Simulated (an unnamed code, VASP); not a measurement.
# Two plane-wave programs on Pd

```
Pd
1.0
     0.00000    1.91898    1.91898
     1.91898    0.00000    1.91898
     1.91898    1.91898    0.00000
Pd
1
Direct
  0.00000 0.00000 0.00000
```

Alike in both runs: functional LDA; k mesh 20 × 20 × 20; occupations methfessel-paxton of order 1, width 0.1 eV; no spin polarisation.

The unnamed code relaxed the structure, and its values are those at the end. VASP's run is a single point on that final structure, the one shown.

|  | VASP | unnamed code |
| --- | --- | --- |
| version | VASP 6.6.1 | unnamed code |
| potentials or method | VASP PAW LDA potentials, release 64 (Pd) | scalar-relativistic, plane waves, PAW |
| plane-wave cutoff (eV) | 500 | 420 |
| valence electrons in the cell | 10 | 18 |

|  | VASP | unnamed code | unnamed code less VASP |
| --- | --- | --- | --- |
| gap on the k mesh at the Fermi level (eV) | none | none | - |
| pressure (GPa) | 0.3 | 0.0 | -0.33 |

LDA's correlation is that of Perdew and Zunger in VASP and of Perdew and Wang (1992) in the unnamed code. A gap of «none» marks a metal or a gap that the smearing closes. VASP's potentials hold 10 valence electrons a cell and the unnamed code's 18, so a difference there can come from the potentials and not from the codes.

How long it took:

|  | unnamed code | VASP |
| --- | --- | --- |
| wall time | 17 s | not given |
| run on | 1 thread | 1 core |
| processor | AMD EPYC 7R43 (Zen 3) | Intel Xeon 8481C |
| launch command | `dft run input.yaml --threads 1 --pin off --max-ram 3072MiB --backend cpu --events-out ev --progress --plain --runs-dir out` | `mpirun -np 1 vasp_std > vasp.out` |

Each run was timed once on a shared host, so it is rough. The unnamed code's time covers its whole relaxation, of 6 steps. The unnamed code was a development build.
